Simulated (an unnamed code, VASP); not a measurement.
# One calculation of CuTe, two programs

Contents of POSCAR:

```
CuTe
1.0
    3.8967590000      0.0000000000      0.0000000000
    0.0000000000      5.2823090000      0.0000000000
    0.0000000000      0.0000000000      4.0299310000
Cu Te
2 2
Direct
    0.5000000000      0.0000000000      0.7231950000
    0.0000000000      0.5000000000      0.2768050000
    0.5000000000      0.5000000000      0.7711000000
    0.0000000000      0.0000000000      0.2289000000
```

Contents of INCAR.step1:

```
SYSTEM = CuTe
  PREC = Accurate
  ENCUT = 520
  ISMEAR = -1
  SIGMA = 0.03
  LREAL = .False.
  LASPH = .True.
  NELM = 100
  NBANDS = 25
  GGA = PE
  ALGO = Normal
  EDIFF = 1E-4
  LWAVE = .True.
  LCHARG = .False.
```

Contents of INCAR.step2:

```
SYSTEM = CuTe
  PREC = Accurate
  ENCUT = 520
  EDIFF = 1E-8
  ISMEAR = -1
  SIGMA = 0.03
  LREAL = .False.
  LASPH = .True.
  NELM = 100
  ALGO = Normal
  ISIF = 2
  LWAVE = .False.
  LCHARG = .False.
  METAGGA = R2SCAN
  LMIXTAU = .True.
  LEFG = .True.
  NBANDS = 25
  ISTART = 1
```

Contents of KPOINTS:

```
regular mesh
0
Gamma
  9 7 9
  0 0 0
```

Input for the unnamed code:

```yaml
crystal:
  lattice:
    - [3.896759, 0.0, 0.0]
    - [0.0, 5.282309, 0.0]
    - [0.0, 0.0, 4.029931]
  atoms:
    - { symbol: Cu, position: [0.5, 0.0, 0.723195] }
    - { symbol: Cu, position: [0.0, 0.5, 0.276805] }
    - { symbol: Te, position: [0.5, 0.5, 0.7711] }
    - { symbol: Te, position: [0.0, 0.0, 0.2289] }
kpoints:
  mp_grid: { grid: [9, 7, 9] }
  band_path:
    path:
      - [0.0, 0.0, 0.0]
      - [0.5, 0.0, 0.0]
      - [0.5, 0.5, 0.0]
      - [0.0, 0.5, 0.0]
      - [0.0, 0.0, 0.0]
      - [0.0, 0.0, 0.5]
      - [0.5, 0.0, 0.5]
      - [0.5, 0.5, 0.5]
      - [0.0, 0.5, 0.5]
    npoints: 8
scf:
  occupations: { method: fermi_dirac, width: 0.03 }
hamiltonian:
  xc: r2scan
  pseudopotentials: { kind: all_electron, datasets: crystal }
output:
  forces: true
  stress: true
  eigenvalues: true
  efg: { contact_densities: true }
```

Alike in both runs: task electric field gradients; functional r2SCAN; k mesh 9 × 7 × 9; occupations fermi-dirac, width 0.03 eV; no spin polarisation.

|  | VASP | unnamed code |
| --- | --- | --- |
| version | VASP 6.6.1 | unnamed code |
| potentials or method | VASP PAW PBE potentials, release 64 (Cu, Te), cutoff 520 eV | all-electron PAW with datasets made for the crystal, scalar-relativistic |

|  | VASP | unnamed code | unnamed code less VASP |
| --- | --- | --- | --- |
| pressure (GPa) | -0.8 | -0.9 | -0.09 |
| traceless stress, the component that is largest in VASP (GPa) | 4.61 | 4.60 | -0.011 |
| rms of the force components (eV/Å) | 0.010 | 0.010 | +0.0004 |
| size of Vzz on the site where it differs most (V/Å²) | 13.8 | 11.3 | -2.45 |

VASP's potentials were made for PBE, not for r2SCAN. Atom by atom the forces differ by 0.003 eV/Å (rms over components). The unnamed code ran all-electron here, and VASP with PAW potentials.

Spin-orbit coupling is off throughout.
